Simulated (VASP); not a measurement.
In3B2H3: relaxation of cell and atoms with PBE

The system is In3B2H3.

```
In B H
1.0
     4.96441    0.00000    0.00000
     0.00000    4.96441    0.00000
     0.00000    0.00000    4.96441
In B H
3 2 3
Cartesian
  2.4822 0.0000 0.0000
  0.0000 2.4822 0.0000
  0.0000 0.0000 2.4822
  0.0000 0.0000 0.0000
  2.4822 2.4822 2.4822
  0.0000 2.4822 2.4822
  2.4822 0.0000 2.4822
  2.4822 2.4822 0.0000
```

The cell was generated, and may not be a known phase.

| Property | Result |
| --- | --- |
| Program | VASP 6.6.1 |
| Task | relaxation of cell and atoms |
| Functional | PBE |
| Potentials or basis | VASP PAW PBE potentials, release 64 (In_d, B, H) |
| Cutoff | 500 eV |
| k mesh | 3 × 3 × 3 |
| Occupations | gaussian, width 0.15 eV |
| Spin | no spin polarisation |
| Dipole correction | no |
| Further INCAR settings | ALGO = Normal; EDIFF = 1e-07; IBRION = 2; EDIFFG = -0.08; NSW = 36; ISIF = 3 |

```yaml
Relaxed_volume: 13.65 Å³/atom
Relaxed_cell: a = 4.779 Å, b = 4.779 Å, c = 4.779 Å, α = 90.00°, β = 90.00°, γ = 90.00°
Space_group_after_relaxing_to_0.1_Å: Pm-3m (No. 221)
Energy_gained_by_relaxing: 30.2 meV/atom
Ionic_steps: 3
Pressure_after_relaxing: -0.2 GPa
Band_gap_on_the_k_mesh: zero (bands 24 and 25 overlap by 2.03 eV)
```

The path:
| step | energy change (eV) | largest force (eV/Å) | pressure (GPa) | volume (Å³) |
| --- | --- | --- | --- | --- |
| 1 | 0.0000 | 0.0000 | -5.12 | 122.35 |
| 2 | -0.2024 | 0.0000 | -2.36 | 113.90 |
| 3 | -0.2413 | 0.0000 | -0.20 | 109.17 |

Final structure:
```
In B H
1.0
     4.77930    0.00000    0.00000
     0.00000    4.77930    0.00000
     0.00000    0.00000    4.77930
In B H
3 2 3
Direct
  0.50000 0.00000 0.00000
  0.00000 0.50000 0.00000
  0.00000 0.00000 0.50000
  0.00000 0.00000 0.00000
  0.50000 0.50000 0.50000
  0.00000 0.50000 0.50000
  0.50000 0.00000 0.50000
  0.50000 0.50000 0.00000
```

Levels at points of the mesh, in eV from the Fermi level:
```tsv
k point	band 20	band 21	band 22	band 23	band 24	band 25	band 26	band 27
(0.00, 0.00, 0.00)	-3.62	-3.62	-3.62	-0.48	0.30	0.30	0.30	1.40
```

Run time: 95 s on 1 thread of Intel Xeon 8259CL, on a shared host, peak memory 0.21 GiB.

Caveat: the k points lie up to 0.44 Å⁻¹ apart in the final cell, too coarse for converged energies and pressures of a metal; spin-orbit coupling is left out, which moves the levels of the heavy elements.
